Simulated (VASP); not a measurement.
Here is a VASP 6.6.1 calculation.

File INCAR:

```
PREC = Accurate
ENCUT = 520
EDIFF = 1E-6
ISMEAR = 1
SIGMA = 0.0325
LREAL = False
LASPH = True
NELM = 150
ALGO = Normal
ISIF = 2
LWAVE = False
LCHARG = False
LNONCOLLINEAR = True
MAGMOM = 0 -0.266 0.964 0 0.797 -2.892 0 0 0 0 0 0
LORBIT = 11
LMAXMIX = 4
LDAU = True
LDAUTYPE = 2
LDAUL = -1 2 -1
LDAUU = 0 5.44 0
LDAUJ = 0 0 0
LDAUPRINT = 1
GGA = PE
NBANDS = 45
```

KPOINTS

```
regular mesh
0
Gamma
  7 7 7
```

Contents of POSCAR:

```
CoPdO2
1.0
    1.4339280000      2.4836330000      0.0000000000
   -1.4339280000      2.4836330000      0.0000000000
    0.0000000000     -1.6557560000      6.0078800000
Pd Co O
1 1 2
Direct
    0.0000000000      0.0000000000      0.0000000000
    0.5000000000      0.5000000000      0.5000000000
    0.1121500000      0.1121500000      0.3364500000
    0.8878500000      0.8878500000      0.6635500000
```

Potentials or basis: VASP PAW PBE potentials, release 64 (Pd, Co, O).

Command:

```sh
$ cat potpaw_PBE.64/Pd/POTCAR potpaw_PBE.64/Co/POTCAR potpaw_PBE.64/O/POTCAR > POTCAR
$ mpirun -np 1 vasp_ncl > vasp.out
```

Q: Predict the pressure.

A: 14.9 GPa.

Q: Predict the band gap on the k mesh.

A: Zero (bands 31 and 32 overlap by 1.38 eV).

Q: Predict the net moment.

A: 3.78 μB per cell.

Q: Estimate the largest force.

A: 1.474 eV/Å.

Stress tensor (GPa, compression positive):
```
16.90  0.00  0.00
 0.00 16.89  0.00
 0.00  0.00 10.89
```

Caveat: the k points lie up to 0.36 Å⁻¹ apart, too coarse for converged energies and pressures of a metal; a cell with one magnetic atom can't hold antiferromagnetic order, which such compounds often take; forces of over 1 eV/Å act on the atoms, so gaps and moduli don't describe the material at rest. The state reached can hang on the start; a lower one may exist.

Cost: the PBE+U single point behind this (4 atoms in its input) needed 54 min on one MPI rank of Intel Xeon Platinum 8259CL (Skylake/Cascade Lake). The host was shared with other jobs, which can slow a run.
